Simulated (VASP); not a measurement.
KLi2VF6:

```xyz
10
Lattice="0.0000 4.0318 4.0318 4.0318 0.0000 4.0318 4.0318 4.0318 0.0000" Properties=species:S:1:pos:R:3 pbc="T T T"
F     1.7337    4.0318    4.0318
F     4.0318    1.7337    4.0318
F     6.3299    4.0318    4.0318
F     4.0318    6.3299    4.0318
F     4.0318    4.0318    1.7337
F     4.0318    4.0318    6.3299
K     4.0318    4.0318    4.0318
V     0.0000    0.0000    0.0000
Li    2.0159    2.0159    2.0159
Li    6.0477    6.0477    6.0477
```

Base run:

```yaml
Program: VASP 6.6.1
Functional: PBEsol
Potentials_or_basis: VASP PAW PBE potentials, release 64 (F, K_sv, V_sv, Li_sv)
Cutoff: 750 eV
k_mesh: 4 × 4 × 4
Occupations: fermi-dirac, width 0.1 eV
Spin: no spin polarisation
```

Its results: band gap on the k mesh zero (bands 35 and 36 overlap by 0.21 eV); pressure 24.8 GPa; largest force 3.997 eV/Å.

**Question.** The run is repeated on the same cell with these changes: functional from PBEsol to PBE; occupations from fermi-dirac, width 0.1 eV to methfessel-paxton, width 0.05 eV. What comes out?

**Answer.** Band gap on the k mesh zero (bands 35 and 36 overlap by 0.20 eV); pressure 28.2 GPa; largest force 4.303 eV/Å.

Caveats: the cell stands under pressure; the run has no spin polarisation; semilocal functionals often make such compounds metallic where correlation or magnetic order opens a gap, which also shifts bond lengths; the PAW data sets were made with another functional, which shifts forces and pressure a little (at least some runs); forces of over 1 eV/Å act on the atoms, so gaps and moduli don't describe the material at rest (at least some runs).

Wall time of the runs with 10 atoms in the input: PBE single point, 3 min; PBEsol single point, 3.6 min. They ran on one MPI rank of Intel Xeon (Emerald Rapids). Launch command: `mpirun -np 1 vasp_std > vasp.out`. Each time covers all that its run computed. The hosts were shared with other jobs.
